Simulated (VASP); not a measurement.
# Sn (Im-3m) in VASP: further runs

The runs below take Sn through electric field gradients, with PBEsol, r2SCAN, PBE.

Program: VASP 6.6.1. These are calculated values, not measurements. Logs are shortened: lines on timing, memory, paths and dates and some standing lists are left out, and cuts for length are marked.

**1. The cell of the first run**

The structure is cubic, space group Im-3m (No. 229). Conventional cell: a = 3.806 Å, b = 3.806 Å, c = 3.806 Å, α = 90.00°, β = 90.00°, γ = 90.00°. Within 4.3 Å of Sn (site symmetry m-3m) lie 14 Sn at 3.30 to 3.81 Å.

This isn't the form of Sn at room conditions, which is tetragonal (white tin).

**2. Electric field gradients, PBEsol**

The input, INCAR:

```
SYSTEM = Sn
PREC = Accurate ; ENCUT = 520
EDIFF = 1E-8 ; ISMEAR = -1
SIGMA = 0.03 ; LREAL = .FALSE.
LASPH = .TRUE. ; NELM = 60
ALGO = Normal ; ISIF = 2
LWAVE = .FALSE. ; LCHARG = .FALSE.
GGA = PS ; LEFG = .TRUE.
NBANDS = 13
```

The input, KPOINTS:

```
regular mesh
0
G
  15 15 15
  0 0 0
```

The input, POSCAR:

```
Sn
1.0
   -1.9031242745      1.9031242745      1.9031242745
    1.9031242745     -1.9031242745      1.9031242745
    1.9031242745      1.9031242745     -1.9031242745
Sn
1
Direct
    0.0000000000      0.0000000000      0.0000000000
```

Potentials or basis: VASP PAW PBE potentials, release 64 (Sn_d).

Command:

```
$ cat potpaw_PBE.64/Sn_d/POTCAR > POTCAR
$ mpirun -np 1 vasp_std > vasp.out
```

OUTCAR:

```text
SYSTEM = Sn
   PREC = Accurate
   ENCUT = 520
   EDIFF = 1E-8
   ISMEAR = -1
   LREAL = .FALSE.
   LASPH = .TRUE.
   NELM = 60
   ISIF = 2
   GGA = PS

 ion  position               nearest neighbor table
   1  0.000  0.000  0.000-

  LATTYP: Found a body centered cubic cell.
 ALAT       =     3.8062485490

  Lattice vectors:

 A1 = (  -1.9031242745,   1.9031242745,   1.9031242745)
 A2 = (   1.9031242745,  -1.9031242745,   1.9031242745)
 A3 = (   1.9031242745,   1.9031242745,  -1.9031242745)

Analysis of symmetry for initial positions (statically):
=====================================================================
 Subroutine PRICEL returns:
 Original cell was already a primitive cell.

 Routine SETGRP: Setting up the symmetry group for a
 body centered cubic supercell.

 Subroutine GETGRP returns: Found 48 space group operations
 (whereof 48 operations were pure point group operations)
 out of a pool of 48 trial point group operations.

The static configuration has the point symmetry O_h .

Analysis of symmetry for dynamics (positions and initial velocities):
=====================================================================
 Subroutine PRICEL returns:
 Original cell was already a primitive cell.

 Routine SETGRP: Setting up the symmetry group for a
 body centered cubic supercell.

 Subroutine GETGRP returns: Found 48 space group operations
 (whereof 48 operations were pure point group operations)
 out of a pool of 48 trial point group operations.

The dynamic configuration has the point symmetry O_h .

 Subroutine INISYM returns: Found 48 space group operations
 (whereof 48 operations are pure point group operations),
 and found     1 'primitive' translations

----------------------------------------------------------------------------------------

                                     Primitive cell

  volume of cell :      27.5716

  direct lattice vectors                    reciprocal lattice vectors
    -1.903124275  1.903124275  1.903124275     0.000000000  0.262725880  0.262725880
     1.903124275 -1.903124275  1.903124275     0.262725880  0.000000000  0.262725880
     1.903124275  1.903124275 -1.903124275     0.262725880  0.262725880  0.000000000

  length of vectors
     3.296307937  3.296307937  3.296307937     0.371550503  0.371550503  0.371550503

[... 123 lines left out ...]

  energy without entropy =       -4.21224126  energy(sigma->0) =       -4.21362569

 E-fermi :   7.7635     XC(G=0): -10.4391

 val. band max:        7.7559578887   @ k =   0.2667   0.0667   0.0000
 cond. band min:       7.7696890745   @ k =   0.2000   0.2000   0.2000
 fundamental gap:      0.0137311858
 Fermi energy:         7.7635074235

 k-point     1 :       0.0000    0.0000    0.0000
  band No.  band energies     occupation
      1     -13.6855      2.00000
      2     -13.6855      2.00000
      3     -13.6855      2.00000
      4     -13.5516      2.00000
      5     -13.5516      2.00000
      6      -3.2394      2.00000
      7      15.5741      0.00000
      8      15.5741      0.00000
      9      15.5741      0.00000
     10      19.8474      0.00000
     11      19.8474      0.00000
     12      19.8474      0.00000
     13      20.4040      0.00000
[... 354 lines left out ...]
  band No.  band energies     occupation
      1     -13.7043      2.00000
      2     -13.6372      2.00000
      3     -13.5721      2.00000
      4     -13.5585      2.00000
      5     -13.5016      2.00000
      6       1.8357      2.00000
      7       4.1100      2.00000
      8       7.8508      0.10333
      9      11.9723      0.00000
     10      17.2867      0.00000
     11      20.3397      0.00000
     12      21.4311      0.00000
     13      21.5649      0.00000

 [... further k-points ...]

------------------------ aborting loop because EDIFF is reached ----------------------------------------

  FORCE on cell =-STRESS in cart. coord.  units (eV):
  Direction    XX          YY          ZZ          XY          YZ          ZX
  --------------------------------------------------------------------------------------
  -------------------------------------------------------------------------------------
  Total       -0.4752850     -0.4752850     -0.4752850      0.0000000     -0.0000000      0.0000000
  in kB      -27.6187022    -27.6187022    -27.6187022      0.0000000     -0.0000000      0.0000000
  external PRESSURE =     -27.6187022 kB  Pullay stress =       0.0000000 kB

 VOLUME and BASIS-vectors are now :
 -----------------------------------------------------------------------------
  energy-cutoff  :      520.00
  volume of cell :       27.57
      direct lattice vectors                 reciprocal lattice vectors
    -1.903124275  1.903124275  1.903124275     0.000000000  0.262725880  0.262725880
     1.903124275 -1.903124275  1.903124275     0.262725880  0.000000000  0.262725880
     1.903124275  1.903124275 -1.903124275     0.262725880  0.262725880  0.000000000

 POSITION                                       TOTAL-FORCE (eV/Angst)
 -----------------------------------------------------------------------------------
      0.00000      0.00000      0.00000         0.000000     -0.000000      0.000000
 -----------------------------------------------------------------------------------
    total drift:                                0.000000      0.000000      0.000000

  FREE ENERGIE OF THE ION-ELECTRON SYSTEM (eV)
  ---------------------------------------------------
  free  energy   TOTEN  =        -4.2150101252 eV

  energy  without entropy=       -4.2122412556  energy(sigma->0) =       -4.21362569

 Electric field gradients (V/A^2)
---------------------------------------------------------------------
 ion       V_xx      V_yy      V_zz      V_xy      V_xz      V_yz
---------------------------------------------------------------------
   1       0.000     0.000    -0.000    -0.001    -0.001    -0.001
---------------------------------------------------------------------

 Electric field gradients after diagonalization (V/A^2)
 (convention: |V_zz| > |V_xx| > |V_yy|)
----------------------------------------------------------------------
 ion       V_xx      V_yy      V_zz     asymmetry (V_yy - V_xx)/ V_zz
----------------------------------------------------------------------
   1       0.001     0.001    -0.002       0.000
----------------------------------------------------------------------

           NMR quadrupolar parameters

 Cq : quadrupolar parameter    Cq=e*Q*V_zz/h
 eta: asymmetry parameters     (V_yy - V_xx)/ V_zz
 Q  : nuclear electric quadrupole moment in mb (millibarn)
----------------------------------------------------------------------
 ion       Cq(MHz)       eta       Q (mb)
----------------------------------------------------------------------
   1      -0.000       0.000       1.000
----------------------------------------------------------------------
```

stdout:

```text
POSCAR found type information on POSCAR Sn
 POSCAR found :  1 types and       1 ions
 scaLAPACK will be used
 -----------------------------------------------------------------------------
|                                                                             |
|                                                                             |
|     You enforced a specific xc type in the INCAR file but a different       |
|     I HOPE YOU KNOW WHAT YOU ARE DOING!                                     |
|                                                                             |
 -----------------------------------------------------------------------------

 LDA part: xc-table for (Slater+PW92), standard interpolation
 POSCAR, INCAR and KPOINTS ok, starting setup
 FFT: planning ... GRIDC
 FFT: planning ... GRID_SOFT
 FFT: planning ... GRID
 WAVECAR not read
 entering main loop
ion   1
```

Wall time 68 s (1 thread of AMD EPYC 7R43 (Zen 3), shared host); peak memory 0.14 GiB.

What came out:

| Quantity | Value |
| --- | --- |
| Free energy | -4.2150 eV |
| Pressure | -2.8 GPa |
| Band gap on the k mesh | zero (bands 7 and 8 overlap by 10.24 eV) |
| Largest electric field gradient by atom | zero within the noise of the run |

Caveat: the PAW data sets were made with another functional, which shifts forces and pressure a little; spin-orbit coupling is left out, which moves the levels of the heavy elements.

(Part 1 of 2 ends here.)
